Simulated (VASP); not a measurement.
# TePb (Fm-3m) in VASP: single point with PBE-based screened hybrid with 40 % exact exchange

Aim: the single point of TePb with PBE-based screened hybrid with 40 % exact exchange.

All numbers are computed with VASP 6.6.1; they aren't measurements. Logs are shortened: lines on timing, memory, paths and dates and some standing lists are left out, and cuts for length are marked.

### Step 1. The cell of the first run

It takes space group Fm-3m (No. 225, cubic). Conventional cell: a = 6.462 Å, b = 6.462 Å, c = 6.462 Å, α = 90.00°, β = 90.00°, γ = 90.00°. Te (site symmetry m-3m) has 6 Pb at 3.23 Å within 4.3 Å. Pb (site symmetry m-3m) has 6 Te at 3.23 Å within 4.3 Å.

### Step 2. Single point, PBE-based screened hybrid with 40 % exact exchange

Input file POSCAR:

```
TePb
1.0
    0.0000000000      3.2310000000      3.2310000000
    3.2310000000      0.0000000000      3.2310000000
    3.2310000000      3.2310000000      0.0000000000
Te Pb
1 1
Direct
    0.5000000000      0.5000000000      0.5000000000
    0.0000000000      0.0000000000      0.0000000000
```

Input file INCAR.step1:

```
SYSTEM = TePb
PREC = Accurate
ENCUT = 400
EDIFF = 1E-5
ISMEAR = 0
SIGMA = 0.01
LREAL = .False.
LASPH = .True.
NELM = 120
ALGO = Normal
ISIF = 2
LWAVE = .True.
GGA = PE
NBANDS = 17
GGA_COMPAT = .False.
```

Input file INCAR.step2:

```
SYSTEM = TePb
PREC = Accurate
ENCUT = 400
EDIFF = 1E-6
ISMEAR = 0
SIGMA = 0.01
LREAL = .False.
LASPH = .True.
NELM = 120
ALGO = Normal
ISIF = 2
LWAVE = .False.
LCHARG = .True.
GGA = PE
LHFCALC = .True.
AEXX = 0.4
HFSCREEN = 0.20786987370883472
PRECFOCK = Normal
LELF = .True.
LVHAR = .True.
ISTART = 1
NBANDS = 17
GGA_COMPAT = .False.
```

Input file KPOINTS:

```
Automatic mesh
0
Gamma
  4 4 4
  0 0 0
```

Potentials or basis: VASP PAW PBE potentials, release 64 (Te, Pb_d).

The run is started by

```bash
> cat potpaw_PBE.64/Te/POTCAR potpaw_PBE.64/Pb_d/POTCAR > POTCAR
> cp INCAR.step1 INCAR
> mpirun -np 1 vasp_std > vasp.out
> cp INCAR.step2 INCAR
> mpirun -np 1 vasp_std > vasp.out
```

OUTCAR:

```text
SYSTEM = TePb
   PREC = Accurate
   ENCUT = 400
   EDIFF = 1E-6
   ISMEAR = 0
   LREAL = .False.
   LASPH = .True.
   NELM = 120
   ISIF = 2
   GGA = PE
   LHFCALC = .True.
   AEXX = 0.4
   HFSCREEN = 0.20786987370883472
   PRECFOCK = Normal
   ISTART = 1

 ion  position               nearest neighbor table
   1  0.500  0.500  0.500-   2 3.23   2 3.23   2 3.23   2 3.23   2 3.23   2 3.23
   2  0.000  0.000  0.000-   1 3.23   1 3.23   1 3.23   1 3.23   1 3.23   1 3.23

  LATTYP: Found a face centered cubic cell.
 ALAT       =     6.4620000000

  Lattice vectors:

 A1 = (   0.0000000000,   3.2310000000,   3.2310000000)
 A2 = (   3.2310000000,   0.0000000000,   3.2310000000)
 A3 = (   3.2310000000,   3.2310000000,   0.0000000000)

Analysis of symmetry for initial positions (statically):
=====================================================================
 Subroutine PRICEL returns:
 Original cell was already a primitive cell.

 Routine SETGRP: Setting up the symmetry group for a
 face centered cubic supercell.

 Subroutine GETGRP returns: Found 48 space group operations
 (whereof 48 operations were pure point group operations)
 out of a pool of 48 trial point group operations.

The static configuration has the point symmetry O_h .

Analysis of symmetry for dynamics (positions and initial velocities):
=====================================================================
 Subroutine PRICEL returns:
 Original cell was already a primitive cell.

 Routine SETGRP: Setting up the symmetry group for a
 face centered cubic supercell.

 Subroutine GETGRP returns: Found 48 space group operations
 (whereof 48 operations were pure point group operations)
 out of a pool of 48 trial point group operations.

The dynamic configuration has the point symmetry O_h .

 Subroutine INISYM returns: Found 48 space group operations
 (whereof 48 operations are pure point group operations),
 and found     1 'primitive' translations

----------------------------------------------------------------------------------------

                                     Primitive cell

  volume of cell :      67.4592

  direct lattice vectors                    reciprocal lattice vectors
     0.000000000  3.231000000  3.231000000    -0.154750851  0.154750851  0.154750851
     3.231000000  0.000000000  3.231000000     0.154750851 -0.154750851  0.154750851
     3.231000000  3.231000000  0.000000000     0.154750851  0.154750851 -0.154750851

  length of vectors
     4.569324020  4.569324020  4.569324020     0.268036337  0.268036337  0.268036337

  position of ions in fractional coordinates (direct lattice)
     0.500000000  0.500000000  0.500000000
     0.000000000  0.000000000  0.000000000

  ion indices of the primitive-cell ions
   primitive index   ion index
                 1           1
                 2           2

----------------------------------------------------------------------------------------

 KPOINTS: Automatic mesh

Automatic generation of k-mesh.
 Grid dimensions read from file:
 generate k-points for:    4    4    4

 Generating k-lattice:

  Cartesian coordinates                     Fractional coordinates (reciprocal lattice)
    -0.038687713  0.038687713  0.038687713     0.250000000  0.000000000  0.000000000
     0.038687713 -0.038687713  0.038687713     0.000000000  0.250000000  0.000000000
     0.038687713  0.038687713 -0.038687713     0.000000000  0.000000000  0.250000000

  Length of vectors
     0.067009084  0.067009084  0.067009084

  Shift w.r.t. Gamma in fractional coordinates (k-lattice)
     0.000000000  0.000000000  0.000000000

 Subroutine IBZKPT returns following result:
 ===========================================

 Found      8 irreducible k-points:

 Following reciprocal coordinates:
            Coordinates               Weight
  0.000000  0.000000  0.000000      1.000000
  0.250000  0.000000  0.000000      8.000000
  0.500000  0.000000  0.000000      4.000000
  0.250000  0.250000  0.000000      6.000000
  0.500000  0.250000  0.000000     24.000000
 -0.250000  0.250000  0.000000     12.000000
  0.500000  0.500000  0.000000      3.000000
 -0.250000  0.500000  0.250000      6.000000
   k-points           NKPTS =      8   k-points in BZ     NKDIM =     64   number of bands    NBANDS=     17
   number of dos      NEDOS =    301   number of ions     NIONS =      2
   total plane-waves  NPLWV =  27000
   dimension x,y,z NGX =    30 NGY =   30 NGZ =   30
   dimension x,y,z NGXF=    60 NGYF=   60 NGZF=   60
   ions per type =               1   1
   NGX,Y,Z   is equivalent  to a cutoff of  10.91, 10.91, 10.91 a.u.
   NGXF,Y,Z  is equivalent  to a cutoff of  21.83, 21.83, 21.83 a.u.
 SYSTEM =  TePb
   PREC   = accura    normal or accurate (medium, high low for compatibility)
   ISTART =      1    job   : 0-new  1-cont  2-samecut
   ICHARG =      0    charge: 1-file 2-atom 10-const
   ISPIN  =      1    spin polarized calculation?
   LNONCOLLINEAR =      F non collinear calculations
   LSORBIT =      F    spin-orbit coupling
   LASPH  =      T    aspherical Exc in radial PAW
   ENCUT  =  400.0 eV  29.40 Ry    5.42 a.u.   7.45  7.45  7.45*2*pi/ulx,y,z
   NELM   =    120;   NELMIN=  2; NELMDL=  0     # of ELM steps
   EDIFF  = 0.1E-05   stopping-criterion for ELM
   LREAL  =      F    real-space projection
   EDIFFG = 0.1E-04   stopping-criterion for IOM
   NSW    =      0    number of steps for IOM
   IBRION =     -1    ionic relax: 0-MD 1-quasi-New 2-CG
   NFREE  =      0    steps in history (QN), initial steepest desc. (CG)
   ISIF   =      2    stress and relaxation
   ISYM   =      3    0-nonsym 1-usesym 2-fastsym
   POTIM  = 0.5000    time-step for ionic-motion
   TEBEG  =    0.0;   TEEND  =   0.0 temperature during run
   PSTRESS=    0.0 pullay stress
   NELECT =      20.0000    total number of electrons
   NUPDOWN=      -1.0000    fix difference up-down
   EMIN   =  10.00;   EMAX   =-10.00  energy-range for DOS
   EFERMI =   0.00;   METHOD = LEGACY
   ISMEAR =     0;   SIGMA  =   0.01  broadening in eV -4-tet -1-fermi 0-gaus
   EFERMI_NEDOS =   21; number of points for ismear=-14 and -15
   IALGO  =     38    algorithm
   IMIX   =      1    mixing-type and parameters
     AMIX     =   0.40;   BMIX     =  1.00
     AMIX_MAG =   1.60;   BMIX_MAG =  1.00
  volume/ion in A,a.u.               =      33.73       227.62
  Fermi-wavevector in a.u.,A,eV,Ry     =   1.091619  2.062861 16.213147  1.191633
  Thomas-Fermi vector in A             =   2.227868
   LORBIT       =      0    0 simple, 1 ext, 2 COOP (PROOUT), +10 PAW based schemes
   GGA     = PE    functional components
   LHFCALC =     T    Hartree Fock is set to
   PRECFOCK=normal    Normal, Fast or Accurate (Low or Medium for compatibility)
   ENCUT4O =  -1.0   cutoff for four orbital integrals eV
   NKREDX  =     1    reduce k-point grid by
   NKREDY  =     1    reduce k-point grid by
   NKREDZ  =     1    reduce k-point grid by
   AEXX    =    0.4000 exact exchange contribution
   HFSCREEN=    0.2079 screening length (either q_TF or 0.3 A-1)
   HFSCREENC=   0.2079 screening length for correlation (either q_TF or 0.3 A-1)
   ENCUTFOCK=  -1.0 apply spherical cutoff to Coloumb kernel
   IVDW    =     0    specifies the selected vdW correction
   LEPSILON=     F    determine dielectric tensor
   LRPA    =     F    only Hartree local field effects (RPA)
 non-spin polarized calculation
 Gauss-broadening in eV      SIGMA  =   0.01
  energy-cutoff  :      400.00
  volume of cell :       67.46
 maximum number of plane-waves:      1243
 NGX is ok and might be reduce to    30

 number of electron      19.9999997 magnetization

 Free energy of the ion-electron system (eV)
  ---------------------------------------------------
  ext. energy  EPLUGINS =         0.00000000
  ---------------------------------------------------
  free energy    TOTEN  =        -9.98875967 eV

  energy without entropy =       -9.98875967  energy(sigma->0) =       -9.98875967

 E-fermi :   5.2508     XC(G=0):  -6.8344

 val. band max:        5.1729732249   @ k =   0.5000   0.0000   0.0000
 cond. band min:       6.4872369694   @ k =   0.5000   0.0000   0.0000
 fundamental gap:      1.3142637445
 Fermi energy:         5.2507796036

 k-point     1 :       0.0000    0.0000    0.0000
  band No.  band energies     occupation
      1     -14.4770      2.00000
      2     -14.4770      2.00000
      3     -14.4542      2.00000
      4     -14.4542      2.00000
      5     -14.4542      2.00000
      6      -8.8391      2.00000
[... 9 lines left out ...]
     16      11.8956      0.00000
     17      13.5750      0.00000

 k-point     2 :       0.2500    0.0000    0.0000
  band No.  band energies     occupation
      1     -14.4862      2.00000
      2     -14.4862      2.00000
      3     -14.4533      2.00000
      4     -14.4465      2.00000
      5     -14.4465      2.00000
      6      -8.2301      2.00000
[... 9 lines left out ...]
     16      13.1185      0.00000
     17      16.7522      0.00000

 k-point     3 :       0.5000    0.0000    0.0000
  band No.  band energies     occupation
      1     -14.4962      2.00000
      2     -14.4962      2.00000
      3     -14.4528      2.00000
      4     -14.4379      2.00000
      5     -14.4379      2.00000
      6      -7.1619      2.00000
[... 9 lines left out ...]
     16      15.7276      0.00000
     17      15.7276      0.00000

 k-point     4 :       0.2500    0.2500    0.0000
  band No.  band energies     occupation
      1     -14.5079      2.00000
      2     -14.4716      2.00000
      3     -14.4591      2.00000
      4     -14.4419      2.00000
      5     -14.4419      2.00000
      6      -8.0361      2.00000
[... 9 lines left out ...]
     16      14.8354      0.00000
     17      14.8355      0.00000

 k-point     5 :       0.5000    0.2500    0.0000
  band No.  band energies     occupation
      1     -14.5205      2.00000
      2     -14.4806      2.00000
      3     -14.4547      2.00000
      4     -14.4380      2.00000
      5     -14.4339      2.00000
      6      -7.0357      2.00000
[... 9 lines left out ...]
     16      16.1744      0.00000
     17      17.0356      0.00000

 k-point     6 :      -0.2500    0.2500    0.0000
  band No.  band energies     occupation
      1     -14.4994      2.00000
      2     -14.4928      2.00000
      3     -14.4481      2.00000
      4     -14.4429      2.00000
      5     -14.4408      2.00000
      6      -7.3695      2.00000
[... 9 lines left out ...]
     16      14.9865      0.00000
     17      15.7981      0.00000

 k-point     7 :       0.5000    0.5000    0.0000
  band No.  band energies     occupation
      1     -14.5467      2.00000
      2     -14.4662      2.00000
      3     -14.4641      2.00000
      4     -14.4286      2.00000
      5     -14.4285      2.00000
      6      -6.8425      2.00000
[... 9 lines left out ...]
     16      17.2950      0.00000
     17      17.6560      0.00000

 k-point     8 :      -0.2500    0.5000    0.2500
  band No.  band energies     occupation
      1     -14.5266      2.00000
      2     -14.4823      2.00000
      3     -14.4470      2.00000
      4     -14.4470      2.00000
      5     -14.4285      2.00000
      6      -6.6699      2.00000
[... 9 lines left out ...]
     16      17.5282      0.00000
     17      17.6661      0.00000

------------------------ aborting loop because EDIFF is reached ----------------------------------------

  FORCE on cell =-STRESS in cart. coord.  units (eV):
  Direction    XX          YY          ZZ          XY          YZ          ZX
  --------------------------------------------------------------------------------------
  -------------------------------------------------------------------------------------
  Total        0.1395925      0.1395925      0.1395925      0.0000000     -0.0000000      0.0000000
  in kB        3.3153679      3.3153679      3.3153679      0.0000000     -0.0000000      0.0000000
  external PRESSURE =       3.3153679 kB  Pullay stress =       0.0000000 kB

 VOLUME and BASIS-vectors are now :
 -----------------------------------------------------------------------------
  energy-cutoff  :      400.00
  volume of cell :       67.46
      direct lattice vectors                 reciprocal lattice vectors
     0.000000000  3.231000000  3.231000000    -0.154750851  0.154750851  0.154750851
     3.231000000  0.000000000  3.231000000     0.154750851 -0.154750851  0.154750851
     3.231000000  3.231000000  0.000000000     0.154750851  0.154750851 -0.154750851

 POSITION                                       TOTAL-FORCE (eV/Angst)
 -----------------------------------------------------------------------------------
      3.23100      3.23100      3.23100         0.000000      0.000000      0.000000
      0.00000      0.00000      0.00000        -0.000000     -0.000000     -0.000000
 -----------------------------------------------------------------------------------
    total drift:                                0.000004      0.000010     -0.000010

  FREE ENERGIE OF THE ION-ELECTRON SYSTEM (eV)
  ---------------------------------------------------
  free  energy   TOTEN  =        -9.9887596673 eV

  energy  without entropy=       -9.9887596673  energy(sigma->0) =       -9.98875967
```

It took 11 min on 1 thread of Intel Xeon (Emerald Rapids), shared host; peak memory 0.28 GiB.

Results:

| Item | Value |
| --- | --- |
| Free energy | -9.9888 eV |
| Pressure | 0.3 GPa |
| Band gap on the k mesh | 1.31 eV |

Caveat: the k points lie up to 0.42 Å⁻¹ apart; the PAW data sets were made with another functional, which shifts forces and pressure a little; spin-orbit coupling is left out, which moves the levels of the heavy elements. A k mesh can miss the band edges.
